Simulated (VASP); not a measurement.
# AlCrBN2 (P4/mmm) in VASP: further runs

AlCrBN2 is run at these levels: PBE; tasks: single point, relaxation of cell and atoms.

Everything below comes from runs of VASP 6.6.1. Logs are shortened: lines on timing, memory, paths and dates and some standing lists are left out, and cuts for length are marked.

### Step 1. The cell of the first run

It takes space group P4/mmm (No. 123, tetragonal). Conventional cell: a = 3.510 Å, b = 3.510 Å, c = 6.208 Å, α = 90.00°, β = 90.00°, γ = 90.00°. Al (site symmetry 4/mmm) has 4 Cr at 2.48 Å and 8 N at 3.05 Å within 3.3 Å. Within 2.5 Å of Cr (site symmetry 4/mmm) lie 2 N at 1.77 Å and 4 Al at 2.48 Å. Within 1.8 Å of B (site symmetry 4/mmm) lie 2 N at 1.33 Å. Within 1.8 Å of N (site symmetry 4mm) lie 1 B at 1.33 Å and 1 Cr at 1.77 Å.

The cell was built from a structure type or drawn by symmetry, and may not be a known phase.

### Step 2. Single point, PBE

INCAR

```
PREC = Accurate ; ENCUT = 520
EDIFF = 1E-7 ; ISMEAR = 0
SIGMA = 0.1 ; LREAL = False
LASPH = True ; NELM = 80
ALGO = Normal ; ISIF = 2
LWAVE = False ; LCHARG = False
GGA = PE ; NBANDS = 22
```

KPOINTS

```
Automatic mesh
0
Gamma
  10 10 6
```

POSCAR

```
AlCrBN2
1.0
    3.5098804829      0.0000000000      0.0000000000
    0.0000000000      3.5098804829      0.0000000000
    0.0000000000      0.0000000000      6.2081718190
Al Cr B N
1 1 1 2
Direct
    0.0000000000      0.0000000000      0.5000000000
    0.5000000000      0.5000000000      0.5000000000
    0.5000000000      0.5000000000      0.0000000000
    0.5000000000      0.5000000000      0.7851803204
    0.5000000000      0.5000000000      0.2148196796
```

Potentials or basis: VASP PAW PBE potentials, release 64 (Al, Cr_pv, B, N).

Started as:

```
$ cat potpaw_PBE.64/Al/POTCAR potpaw_PBE.64/Cr_pv/POTCAR potpaw_PBE.64/B/POTCAR potpaw_PBE.64/N/POTCAR > POTCAR
$ mpirun -np 1 vasp_std > vasp.out
```

OUTCAR:

```text
PREC = Accurate
   ENCUT = 520
   EDIFF = 1E-7
   ISMEAR = 0
   LREAL = False
   LASPH = True
   NELM = 80
   ISIF = 2
   GGA = PE

 ion  position               nearest neighbor table
   1  0.000  0.000  0.500-   2 2.48   2 2.48   2 2.48   2 2.48
   2  0.500  0.500  0.500-   4 1.77   5 1.77   1 2.48   1 2.48   1 2.48   1 2.48
   3  0.500  0.500  0.000-   4 1.33   5 1.33
   4  0.500  0.500  0.785-   3 1.33   2 1.77
   5  0.500  0.500  0.215-   3 1.33   2 1.77

  LATTYP: Found a simple tetragonal cell.
 ALAT       =     3.5098804829
 C/A-ratio  =     1.7687701474

  Lattice vectors:

 A1 = (   3.5098804829,   0.0000000000,   0.0000000000)
 A2 = (   0.0000000000,   3.5098804829,   0.0000000000)
 A3 = (   0.0000000000,   0.0000000000,   6.2081718190)

Analysis of symmetry for initial positions (statically):
=====================================================================
 Subroutine PRICEL returns:
 Original cell was already a primitive cell.

 Routine SETGRP: Setting up the symmetry group for a
 simple tetragonal supercell.

 Subroutine GETGRP returns: Found 16 space group operations
 (whereof 16 operations were pure point group operations)
 out of a pool of 16 trial point group operations.

The static configuration has the point symmetry D_4h.

Analysis of symmetry for dynamics (positions and initial velocities):
=====================================================================
 Subroutine PRICEL returns:
 Original cell was already a primitive cell.

 Routine SETGRP: Setting up the symmetry group for a
 simple tetragonal supercell.

 Subroutine GETGRP returns: Found 16 space group operations
 (whereof 16 operations were pure point group operations)
 out of a pool of 16 trial point group operations.

The dynamic configuration has the point symmetry D_4h.

 Subroutine INISYM returns: Found 16 space group operations
 (whereof 16 operations are pure point group operations),
 and found     1 'primitive' translations

----------------------------------------------------------------------------------------

                                     Primitive cell

  volume of cell :      76.4801

  direct lattice vectors                    reciprocal lattice vectors
     3.509880483  0.000000000  0.000000000     0.284909986  0.000000000  0.000000000
     0.000000000  3.509880483  0.000000000     0.000000000  0.284909986  0.000000000
     0.000000000  0.000000000  6.208171819     0.000000000  0.000000000  0.161078016

  length of vectors
     3.509880483  3.509880483  6.208171819     0.284909986  0.284909986  0.161078016

  position of ions in fractional coordinates (direct lattice)
     0.000000000  0.000000000  0.500000000
     0.500000000  0.500000000  0.500000000
     0.500000000  0.500000000  0.000000000
     0.500000000  0.500000000  0.785180320
     0.500000000  0.500000000  0.214819680

  ion indices of the primitive-cell ions
   primitive index   ion index
                 1           1
                 2           2
                 3           3
                 4           4
                 5           5

----------------------------------------------------------------------------------------

 KPOINTS: Automatic mesh

Automatic generation of k-mesh.
 Grid dimensions read from file:
 generate k-points for:   10   10    6

 Generating k-lattice:

  Cartesian coordinates                     Fractional coordinates (reciprocal lattice)
     0.028490999  0.000000000  0.000000000     0.100000000  0.000000000  0.000000000
     0.000000000  0.028490999  0.000000000     0.000000000  0.100000000  0.000000000
     0.000000000  0.000000000  0.026846336     0.000000000  0.000000000  0.166666667

  Length of vectors
     0.028490999  0.028490999  0.026846336

  Shift w.r.t. Gamma in fractional coordinates (k-lattice)
     0.000000000  0.000000000  0.000000000

 Subroutine IBZKPT returns following result:
 ===========================================

 Found     84 irreducible k-points:

 Following reciprocal coordinates:
            Coordinates               Weight
  0.000000  0.000000  0.000000      1.000000
  0.100000  0.000000  0.000000      4.000000
  0.200000  0.000000  0.000000      4.000000
  0.300000  0.000000  0.000000      4.000000
  0.400000  0.000000  0.000000      4.000000
  0.500000  0.000000  0.000000      2.000000
[... 16 lines left out ...]
  0.100000  0.000000  0.166667      8.000000
  0.200000  0.000000  0.166667      8.000000
 [... further k-points ...]
   k-points           NKPTS =     84   k-points in BZ     NKDIM =     84   number of bands    NBANDS=     22
   number of dos      NEDOS =    301   number of ions     NIONS =      5
   total plane-waves  NPLWV =  37632
   dimension x,y,z NGX =    28 NGY =   28 NGZ =   48
   dimension x,y,z NGXF=    56 NGYF=   56 NGZF=   96
   ions per type =               1   1   1   2
   NGX,Y,Z   is equivalent  to a cutoff of  13.26, 13.26, 12.85 a.u.
   NGXF,Y,Z  is equivalent  to a cutoff of  26.52, 26.52, 25.71 a.u.
 SYSTEM =  unknown system
   PREC   = accura    normal or accurate (medium, high low for compatibility)
   ISTART =      0    job   : 0-new  1-cont  2-samecut
   ICHARG =      2    charge: 1-file 2-atom 10-const
   ISPIN  =      1    spin polarized calculation?
   LNONCOLLINEAR =      F non collinear calculations
   LSORBIT =      F    spin-orbit coupling
   LASPH  =      T    aspherical Exc in radial PAW
   ENCUT  =  520.0 eV  38.22 Ry    6.18 a.u.   6.53  6.53 11.54*2*pi/ulx,y,z
   NELM   =     80;   NELMIN=  2; NELMDL= -5     # of ELM steps
   EDIFF  = 0.1E-06   stopping-criterion for ELM
   LREAL  =      F    real-space projection
   EDIFFG = 0.1E-05   stopping-criterion for IOM
   NSW    =      0    number of steps for IOM
   IBRION =     -1    ionic relax: 0-MD 1-quasi-New 2-CG
   NFREE  =      0    steps in history (QN), initial steepest desc. (CG)
   ISIF   =      2    stress and relaxation
   ISYM   =      2    0-nonsym 1-usesym 2-fastsym
   POTIM  = 0.5000    time-step for ionic-motion
   TEBEG  =    0.0;   TEEND  =   0.0 temperature during run
   PSTRESS=    0.0 pullay stress
   NELECT =      28.0000    total number of electrons
   NUPDOWN=      -1.0000    fix difference up-down
   EMIN   =  10.00;   EMAX   =-10.00  energy-range for DOS
   EFERMI =   0.00;   METHOD = LEGACY
   ISMEAR =     0;   SIGMA  =   0.10  broadening in eV -4-tet -1-fermi 0-gaus
   EFERMI_NEDOS =   21; number of points for ismear=-14 and -15
   IALGO  =     38    algorithm
   IMIX   =      4    mixing-type and parameters
     AMIX     =   0.40;   BMIX     =  1.00
     AMIX_MAG =   1.60;   BMIX_MAG =  1.00
  volume/ion in A,a.u.               =      15.30       103.22
  Fermi-wavevector in a.u.,A,eV,Ry     =   1.171147  2.213147 18.661548  1.371585
  Thomas-Fermi vector in A             =   2.307595
   LORBIT       =      0    0 simple, 1 ext, 2 COOP (PROOUT), +10 PAW based schemes
   GGA     = PE    functional components
   LHFCALC =     F    Hartree Fock is set to
   AEXX    =    0.0000 exact exchange contribution
   IVDW    =     0    specifies the selected vdW correction
   LEPSILON=     F    determine dielectric tensor
   LRPA    =     F    only Hartree local field effects (RPA)
 non-spin polarized calculation
 Gauss-broadening in eV      SIGMA  =   0.10
  energy-cutoff  :      520.00
  volume of cell :       76.48
 maximum number of plane-waves:      2103
 NGX is ok and might be reduce to    28
   NGX = 13   NGY = 13   NGZ = 23

 number of electron      28.0000005 magnetization

 Free energy of the ion-electron system (eV)
  ---------------------------------------------------
  ext. energy  EPLUGINS =         0.00000000
  ---------------------------------------------------
  free energy    TOTEN  =       -36.20891504 eV

  energy without entropy =      -36.20098255  energy(sigma->0) =      -36.20494879

 E-fermi :   3.1369     XC(G=0):  -9.1591

 val. band max:        3.1319100914   @ k =   0.4000   0.4000   0.5000
 cond. band min:       3.1427664889   @ k =   0.3000   0.0000   0.5000
 fundamental gap:      0.0108563975
 Fermi energy:         3.1369318448

 k-point     1 :       0.0000    0.0000    0.0000
  band No.  band energies     occupation
      1     -40.5567      2.00000
      2     -39.6793      2.00000
      3     -39.6793      2.00000
      4     -12.7222      2.00000
      5     -11.8491      2.00000
      6      -4.7162      2.00000
[... 14 lines left out ...]
     21       8.9414      0.00000
     22      10.3461      0.00000

 k-point     2 :       0.1000    0.0000    0.0000
  band No.  band energies     occupation
      1     -40.5566      2.00000
      2     -39.6810      2.00000
      3     -39.6792      2.00000
      4     -12.7026      2.00000
      5     -11.8367      2.00000
      6      -4.6696      2.00000
[... 14 lines left out ...]
     21       9.3253      0.00000
     22      10.3498      0.00000

 k-point     3 :       0.2000    0.0000    0.0000
  band No.  band energies     occupation
      1     -40.5563      2.00000
      2     -39.6855      2.00000
      3     -39.6790      2.00000
      4     -12.6504      2.00000
      5     -11.8039      2.00000
      6      -4.5481      2.00000
[... 14 lines left out ...]
     21       9.6346      0.00000
     22      10.3232      0.00000

 k-point     4 :       0.3000    0.0000    0.0000
  band No.  band energies     occupation
      1     -40.5559      2.00000
      2     -39.6910      2.00000
      3     -39.6787      2.00000
      4     -12.5843      2.00000
      5     -11.7626      2.00000
      6      -4.4003      2.00000
[... 14 lines left out ...]
     21       9.3383      0.00000
     22      10.3083      0.00000

 k-point     5 :       0.4000    0.0000    0.0000
  band No.  band energies     occupation
      1     -40.5556      2.00000
      2     -39.6955      2.00000
      3     -39.6785      2.00000
      4     -12.5293      2.00000
      5     -11.7286      2.00000
      6      -4.2837      2.00000
[... 14 lines left out ...]
     21       9.5123      0.00000
     22      10.3189      0.00000

 k-point     6 :       0.5000    0.0000    0.0000
  band No.  band energies     occupation
      1     -40.5555      2.00000
      2     -39.6972      2.00000
      3     -39.6784      2.00000
      4     -12.5080      2.00000
      5     -11.7155      2.00000
      6      -4.2400      2.00000
[... 14 lines left out ...]
     21       9.7459      0.00000
     22      10.7922      0.00000

 k-point     7 :       0.1000    0.1000    0.0000
  band No.  band energies     occupation
      1     -40.5565      2.00000
      2     -39.6810      2.00000
      3     -39.6808      2.00000
      4     -12.6832      2.00000
      5     -11.8244      2.00000
      6      -4.6254      2.00000
[... 324 lines left out ...]
      6      -4.0701      2.00000
[... 14 lines left out ...]
     21       9.4594      0.00000
     22       9.4659      0.00000

 k-point    21 :       0.5000    0.5000    0.0000
  band No.  band energies     occupation
      1     -40.5542      2.00000
      2     -39.6948      2.00000
      3     -39.6947      2.00000
      4     -12.3297      2.00000
      5     -11.5993      2.00000
      6      -4.0525      2.00000
[... 14 lines left out ...]
     21       9.5266      0.00000
     22       9.5266      0.00000

 k-point    22 :       0.0000    0.0000    0.1667
  band No.  band energies     occupation
      1     -40.5568      2.00000
      2     -39.6793      2.00000
      3     -39.6793      2.00000
      4     -12.6736      2.00000
      5     -11.9175      2.00000
      6      -4.5965      2.00000
[... 14 lines left out ...]
     21       9.0112      0.00000
     22      10.3472      0.00000

 k-point    23 :       0.1000    0.0000    0.1667
  band No.  band energies     occupation
      1     -40.5567      2.00000
      2     -39.6810      2.00000
      3     -39.6792      2.00000
      4     -12.6542      2.00000
      5     -11.9044      2.00000
      6      -4.5492      2.00000
[... 14 lines left out ...]
     21       9.3889      0.00000
     22      10.3515      0.00000

 k-point    24 :       0.2000    0.0000    0.1667
  band No.  band energies     occupation
      1     -40.5563      2.00000
      2     -39.6855      2.00000
      3     -39.6790      2.00000
      4     -12.6028      2.00000
      5     -11.8700      2.00000
      6      -4.4259      2.00000
[... 14 lines left out ...]
     21       9.6615      0.00000
     22      10.3470      0.00000

 [... further k-points ...]

------------------------ aborting loop because EDIFF is reached ----------------------------------------

  FORCE on cell =-STRESS in cart. coord.  units (eV):
  Direction    XX          YY          ZZ          XY          YZ          ZX
  --------------------------------------------------------------------------------------
  -------------------------------------------------------------------------------------
  Total       -0.0785685     -0.0785685     -0.1454749      0.0000000      0.0000000      0.0000000
  in kB       -1.6459282     -1.6459282     -3.0475469      0.0000000      0.0000000      0.0000000
  external PRESSURE =      -2.1131344 kB  Pullay stress =       0.0000000 kB

 VOLUME and BASIS-vectors are now :
 -----------------------------------------------------------------------------
  energy-cutoff  :      520.00
  volume of cell :       76.48
      direct lattice vectors                 reciprocal lattice vectors
     3.509880483  0.000000000  0.000000000     0.284909986  0.000000000  0.000000000
     0.000000000  3.509880483  0.000000000     0.000000000  0.284909986  0.000000000
     0.000000000  0.000000000  6.208171819     0.000000000  0.000000000  0.161078016

 POSITION                                       TOTAL-FORCE (eV/Angst)
 -----------------------------------------------------------------------------------
      0.00000      0.00000      3.10409         0.000000      0.000000      0.000000
      1.75494      1.75494      3.10409         0.000000      0.000000      0.000000
      1.75494      1.75494      0.00000         0.000000      0.000000      0.000000
      1.75494      1.75494      4.87453         0.000000      0.000000      0.027303
      1.75494      1.75494      1.33364         0.000000     -0.000000     -0.027303
 -----------------------------------------------------------------------------------
    total drift:                                0.000000      0.000000      0.000000

  FREE ENERGIE OF THE ION-ELECTRON SYSTEM (eV)
  ---------------------------------------------------
  free  energy   TOTEN  =       -36.2089150409 eV

  energy  without entropy=      -36.2009825451  energy(sigma->0) =      -36.20494879
```

It took 4.5 min on 1 thread of Oxide Virtual Turin-like, shared host; peak memory 0.26 GiB.

Results:

```
Free energy            : -36.2089 eV
Pressure               : -0.2 GPa
Largest force          : 0.027 eV/Å
Band gap on the k mesh : zero (bands 14 and 15 overlap by 0.45 eV)
```

Forces in eV/Å, atoms in the order of the input:
```
Al   0.000  0.000  0.000
Cr   0.000  0.000  0.000
B    0.000  0.000  0.000
N    0.000  0.000  0.027
N    0.000  0.000 -0.027
```

Stress tensor (GPa, compression positive):
```
-0.16  0.00  0.00
 0.00 -0.16  0.00
 0.00  0.00 -0.30
```

Caveat: the run has no spin polarisation. Spin polarisation is off, so any magnetic state and its effect on volume and gap are missing.

(Part 1 of 2 ends here.)
